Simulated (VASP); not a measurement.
# TiTe (F-43m) in VASP: single point with PBE

Aim: the single point of TiTe with PBE.

Program: VASP 6.6.1. These are calculated values, not measurements. Logs are shortened: lines on timing, memory, paths and dates and some standing lists are left out, and cuts for length are marked.

### 1 The cell of the first run

It takes space group F-43m (No. 216, cubic). The conventional cell has a = 6.364 Å, b = 6.364 Å, c = 6.364 Å, α = 90.00°, β = 90.00°, γ = 90.00°. Within 3.6 Å of Ti (site symmetry -43m) lie 4 Te at 2.76 Å. Within 3.6 Å of Te (site symmetry -43m) lie 4 Ti at 2.76 Å.

### 2 Single point, PBE, collinear spin

INCAR

```
PREC = Accurate
ENCUT = 500
EDIFF = 1E-6
ISMEAR = -1
SIGMA = 0.1
LREAL = F
LASPH = T
NELM = 200
ALGO = Normal
ISIF = 2
LWAVE = F
LCHARG = F
ISPIN = 2
MAGMOM = 2 0
LORBIT = 11
LMAXMIX = 4
GGA = PE
NBANDS = 20
GGA_COMPAT = F
```

KPOINTS

```
regular mesh
0
Gamma
  6 6 6
```

POSCAR

```
TiTe
1.0
    0.0000000000      3.1818299000      3.1818299000
    3.1818299000      0.0000000000      3.1818299000
    3.1818299000      3.1818299000      0.0000000000
Ti Te
1 1
Direct
    0.0000000000      0.0000000000      0.0000000000
    0.2500000000      0.2500000000      0.2500000000
```

Potentials or basis: VASP PAW PBE potentials, release 64 (Ti_sv, Te).

Started as:

```bash
cat potpaw_PBE.64/Ti_sv/POTCAR potpaw_PBE.64/Te/POTCAR > POTCAR
mpirun -np 1 vasp_std > vasp.out
```

OUTCAR:

```text
PREC = Accurate
   ENCUT = 500
   EDIFF = 1E-6
   ISMEAR = -1
   LREAL = F
   LASPH = T
   NELM = 200
   ISIF = 2
   ISPIN = 2
   LORBIT = 11
   GGA = PE

 ion  position               nearest neighbor table
   1  0.000  0.000  0.000-   2 2.76   2 2.76   2 2.76   2 2.76
   2  0.250  0.250  0.250-   1 2.76   1 2.76   1 2.76   1 2.76

  LATTYP: Found a face centered cubic cell.
 ALAT       =     6.3636598000

  Lattice vectors:

 A1 = (   0.0000000000,   3.1818299000,   3.1818299000)
 A2 = (   3.1818299000,   0.0000000000,   3.1818299000)
 A3 = (   3.1818299000,   3.1818299000,   0.0000000000)

Analysis of symmetry for initial positions (statically):
=====================================================================
 Subroutine PRICEL returns:
 Original cell was already a primitive cell.

 Routine SETGRP: Setting up the symmetry group for a
 face centered cubic supercell.

 Subroutine GETGRP returns: Found 24 space group operations
 (whereof 24 operations were pure point group operations)
 out of a pool of 48 trial point group operations.

The static configuration has the point symmetry T_d .

Analysis of symmetry for dynamics (positions and initial velocities):
=====================================================================
 Subroutine PRICEL returns:
 Original cell was already a primitive cell.

 Routine SETGRP: Setting up the symmetry group for a
 face centered cubic supercell.

 Subroutine GETGRP returns: Found 24 space group operations
 (whereof 24 operations were pure point group operations)
 out of a pool of 48 trial point group operations.

The dynamic configuration has the point symmetry T_d .

Analysis of structural, dynamic, and magnetic symmetry:
=====================================================================
 Subroutine PRICEL returns:
 Original cell was already a primitive cell.

 Routine SETGRP: Setting up the symmetry group for a
 face centered cubic supercell.

 Subroutine GETGRP returns: Found 24 space group operations
 (whereof 24 operations were pure point group operations)
 out of a pool of 48 trial point group operations.

The overall configuration has the point symmetry T_d .

 Subroutine INISYM returns: Found 24 space group operations
 (whereof 24 operations are pure point group operations),
 and found     1 'primitive' translations

----------------------------------------------------------------------------------------

[... 103 lines left out ...]
     AMIX_MAG =   1.60;   BMIX_MAG =  1.00
  volume/ion in A,a.u.               =      32.21       217.38
  Fermi-wavevector in a.u.,A,eV,Ry     =   1.070234  2.022449 15.584122  1.145401
  Thomas-Fermi vector in A             =   2.205938
   LORBIT       =     11    0 simple, 1 ext, 2 COOP (PROOUT), +10 PAW based schemes
   GGA     = PE    functional components
   LHFCALC =     F    Hartree Fock is set to
   AEXX    =    0.0000 exact exchange contribution
   IVDW    =     0    specifies the selected vdW correction
   LEPSILON=     F    determine dielectric tensor
   LRPA    =     F    only Hartree local field effects (RPA)
 spin polarized calculation
  energy-cutoff  :      500.00
  volume of cell :       64.43
 maximum number of plane-waves:      1660
 NGX is ok and might be reduce to    36
   NGX = 17   NGY = 17   NGZ = 17

 number of electron      18.0000002 magnetization       1.9710157

 Free energy of the ion-electron system (eV)
  ---------------------------------------------------
  ext. energy  EPLUGINS =         0.00000000
  ---------------------------------------------------
  free energy    TOTEN  =       -11.34290406 eV

  energy without entropy =      -11.22934073  energy(sigma->0) =      -11.28612239

 E-fermi :   5.1499     XC(G=0):  -8.6876

 val. band max:        5.1452698668   @ k =   0.5000   0.3333   0.0000
 cond. band min:       5.1600261828   @ k =  -0.3333   0.3333   0.1667
 fundamental gap:      0.0147563160
 Fermi energy:         5.1498822326

 spin component 1

 k-point     1 :       0.0000    0.0000    0.0000
  band No.  band energies     occupation
      1     -52.5856      1.00000
      2     -28.8984      1.00000
      3     -28.8984      1.00000
      4     -28.8984      1.00000
      5      -6.9483      1.00000
      6       2.0666      1.00000
[... 344 lines left out ...]
      6       0.6832      1.00000
[... 12 lines left out ...]
     19      16.0620      0.00000
     20      16.0972      0.00000
 Fermi energy:         5.1498822326

 spin component 2

 k-point     1 :       0.0000    0.0000    0.0000
  band No.  band energies     occupation
      1     -51.1250      1.00000
      2     -27.4314      1.00000
      3     -27.4314      1.00000
      4     -27.4314      1.00000
      5      -6.8964      1.00000
      6       2.4089      1.00000
[... 357 lines left out ...]
     19      16.3990      0.00000
     20      16.5960      0.00000

------------------------ aborting loop because EDIFF is reached ----------------------------------------

  FORCE on cell =-STRESS in cart. coord.  units (eV):
  Direction    XX          YY          ZZ          XY          YZ          ZX
  --------------------------------------------------------------------------------------
  -------------------------------------------------------------------------------------
  Total        0.1441769      0.1441769      0.1441769     -0.0000000      0.0000000      0.0000000
  in kB        3.5854654      3.5854654      3.5854654     -0.0000000      0.0000000      0.0000000
  external PRESSURE =       3.5854654 kB  Pullay stress =       0.0000000 kB

 VOLUME and BASIS-vectors are now :
 -----------------------------------------------------------------------------
  energy-cutoff  :      500.00
  volume of cell :       64.43
      direct lattice vectors                 reciprocal lattice vectors
     0.000000000  3.181829900  3.181829900    -0.157142278  0.157142278  0.157142278
     3.181829900  0.000000000  3.181829900     0.157142278 -0.157142278  0.157142278
     3.181829900  3.181829900  0.000000000     0.157142278  0.157142278 -0.157142278

 POSITION                                       TOTAL-FORCE (eV/Angst)
 -----------------------------------------------------------------------------------
      0.00000      0.00000      0.00000         0.000000     -0.000000     -0.000000
      1.59091      1.59091      1.59091        -0.000000      0.000000      0.000000
 -----------------------------------------------------------------------------------
    total drift:                                0.000000      0.000000      0.000000

  FREE ENERGIE OF THE ION-ELECTRON SYSTEM (eV)
  ---------------------------------------------------
  free  energy   TOTEN  =       -11.3429040576 eV

  energy  without entropy=      -11.2293407255  energy(sigma->0) =      -11.28612239

 total charge

# of ion       s       p       d       tot
------------------------------------------
    1        2.151   6.050   1.998  10.198
    2        1.335   2.135   0.040   3.510
--------------------------------------------------
tot          3.486   8.185   2.037  13.709

 magnetization (x)

# of ion       s       p       d       tot
------------------------------------------
    1        0.023   0.013   1.484   1.519
    2       -0.011  -0.093   0.033  -0.071
--------------------------------------------------
tot          0.011  -0.080   1.517   1.448
```

OSZICAR:

```text
N       E                     dE             d eps       ncg     rms          rms(c)
DAV:   1     0.137116565370E+03    0.13712E+03   -0.77835E+03  1280   0.819E+02
DAV:   2    -0.183216658490E+01   -0.13895E+03   -0.13215E+03  1304   0.239E+02
DAV:   3    -0.118388310123E+02   -0.10007E+02   -0.98481E+01  1904   0.643E+01
DAV:   4    -0.121137287098E+02   -0.27490E+00   -0.27360E+00  1624   0.981E+00
DAV:   5    -0.121242016481E+02   -0.10473E-01   -0.10472E-01  1736   0.185E+00    0.990E+00
DAV:   6    -0.112862121367E+02    0.83799E+00   -0.54586E+00  1500   0.181E+01    0.613E+00
DAV:   7    -0.113190087567E+02   -0.32797E-01   -0.54192E-01  1456   0.700E+00    0.234E+00
DAV:   8    -0.113373314306E+02   -0.18323E-01   -0.61071E-02  1468   0.183E+00    0.110E+00
DAV:   9    -0.113412036424E+02   -0.38722E-02   -0.14176E-02  1468   0.760E-01    0.495E-01
DAV:  10    -0.113426427468E+02   -0.14391E-02   -0.27899E-03  1448   0.392E-01    0.116E-01
DAV:  11    -0.113428211393E+02   -0.17839E-03   -0.30659E-04  1648   0.111E-01    0.715E-02
DAV:  12    -0.113428859856E+02   -0.64846E-04   -0.61690E-05  1492   0.504E-02    0.420E-02
DAV:  13    -0.113429010365E+02   -0.15051E-04   -0.21816E-05  1448   0.265E-02    0.141E-02
DAV:  14    -0.113429040938E+02   -0.30573E-05   -0.75046E-06  1472   0.153E-02    0.469E-03
DAV:  15    -0.113429040576E+02    0.36154E-07   -0.94321E-07  1292   0.610E-03
   1 F= -.11342904E+02 E0= -.11286122E+02  d E =-.113563E+00  mag=     1.9704
```

stdout:

```text
POSCAR found type information on POSCAR TiTe
 POSCAR found :  2 types and       2 ions
 scaLAPACK will be used
 LDA part: xc-table for (Slater+PW92), standard interpolation
 POSCAR, INCAR and KPOINTS ok, starting setup
 FFT: planning ... GRIDC
 FFT: planning ... GRID_SOFT
 FFT: planning ... GRID
 WAVECAR not read
 entering main loop
```

Wall time 21 s (1 thread of Intel Xeon 6975P-C (Granite Rapids), shared host); peak memory 0.24 GiB.

What came out:

```
Free energy                                           : -11.3429 eV
Pressure                                              : 0.4 GPa
Net moment                                            : 1.97 μB per cell
Site moments                                          : Ti +1.52; Te -0.07 μB
Valence electrons inside the program's atomic spheres : Ti 10.20; Te 3.51
```

Caveat: spin-orbit coupling is left out, which moves the levels of the heavy elements.
